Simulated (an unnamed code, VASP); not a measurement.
# TaTi4 in VASP and in the unnamed code

```
Ti Ta
1.0
    -3.16045    3.16045    2.18755
     3.16045   -3.16045    2.18755
     3.16045    3.16045   -2.18755
Ti Ta
4 1
Direct
  0.00000 0.70301 0.70301
  0.00000 0.29699 0.29699
  0.70301 0.00000 0.70301
  0.29699 0.00000 0.29699
  0.50000 0.50000 0.00000
```

Alike in both runs: task relaxation of cell and atoms; functional PBE; k mesh 8 × 8 × 8; occupations gaussian, width 0.1 eV; no spin polarisation.

|  | VASP | unnamed code |
| --- | --- | --- |
| version | VASP 6.6.1 | unnamed code |
| potentials or method | VASP PAW PBE potentials, release 64 (Ti_sv, Ta_pv) | scalar-relativistic, plane waves, PAW |
| plane-wave cutoff (eV) | 600 | 420 |
| valence electrons in the cell | 59 | 61 |

```tsv
	VASP	unnamed code	unnamed code less VASP
gap on the k mesh at the Fermi level, each at its own relaxed structure (eV)	none	none	-
relaxed volume (Å³/atom)	17.53	17.55	+0.021
relaxed length of the cell vector where the two differ most in proportion (Å)	4.998	4.999	+0.0012
```

A gap of «none» marks a metal or a gap that the smearing closes. VASP's potentials hold 59 valence electrons a cell and the unnamed code's 61, so a difference there can come from the potentials and not from the codes.

Spin-orbit coupling is off throughout.

How long it took:

- unnamed code: 56 s of wall time on 1 thread of an Intel Xeon at 2.7 GHz, started by `dft run input.yaml --threads 1 --pin off --max-ram 2560MiB --backend cpu --events-out ev --progress --plain --runs-dir out`.

Each time is that of a single run on a host shared with other jobs, which can slow it. The unnamed code's time covers its whole relaxation, of 5 steps. The unnamed code was a development build. These times show the scale of the cost.
